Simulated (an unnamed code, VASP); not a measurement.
## Two plane-wave programs on Ta12HF

```
CELL_PARAMETERS angstrom
5.72020 0.00000 0.00000
-1.90673 5.39306 0.00000
0.00000 0.00000 23.08643
ATOMIC_POSITIONS crystal
Ta 0.25000 0.25000 0.34652
Ta 0.25000 0.75000 0.34652
Ta 0.75000 0.25000 0.34652
Ta 0.75000 0.75000 0.34652
Ta 0.50000 0.50000 0.44768
Ta 0.50000 0.00000 0.44768
Ta 0.00000 0.50000 0.44768
Ta 0.00000 0.00000 0.44768
Ta 0.75000 0.75000 0.54883
Ta 0.75000 0.25000 0.54883
Ta 0.25000 0.75000 0.54883
Ta 0.25000 0.25000 0.54883
F 0.00000 0.50000 0.63719
H 0.11454 0.63557 0.65521
```

Alike in both runs: task single point; functional PBE; k mesh 5 × 5 × 1; occupations fermi-dirac, width 0.05 eV; no spin polarisation.

```csv
,VASP,unnamed code
version,VASP 6.6.1,unnamed code
potentials or method,"VASP PAW PBE potentials, release 64 (Ta_pv, F, H)",unnamed-code PAW
plane-wave cutoff (eV),520,420
valence electrons in the cell,140,164
```

```tsv
	VASP	unnamed code	unnamed code less VASP
gap on the k mesh at the Fermi level (eV)	none	none	-
rms of the force components (eV/Å)	0.540	0.486	-0.0534
```

Atom by atom the forces differ by 0.073 eV/Å (rms over components). A gap of «none» marks a metal or a gap that the smearing closes. VASP's potentials hold 140 valence electrons a cell and the unnamed code's 164, so a difference there can come from the potentials and not from the codes.

Neither program's run includes spin-orbit coupling.

How long it took:

|  | VASP | unnamed code |
| --- | --- | --- |
| wall time | not given | 22 s |
| run on | 1 core | 4 threads |
| processor | Intel Xeon Platinum 8488C (Sapphire Rapids) | Arm Neoverse V1 |
| launch command | `mpirun -np 1 vasp_std > vasp.out` | `dft run input.yaml --threads 4 --pin off --max-ram 11264MiB --backend cpu --events-out ev --progress --plain --runs-dir out` |

Each time is that of a single run on a host shared with other jobs, which can slow it. A time includes anything else that the run computed. The unnamed code was a development build. These times show the scale of the cost.
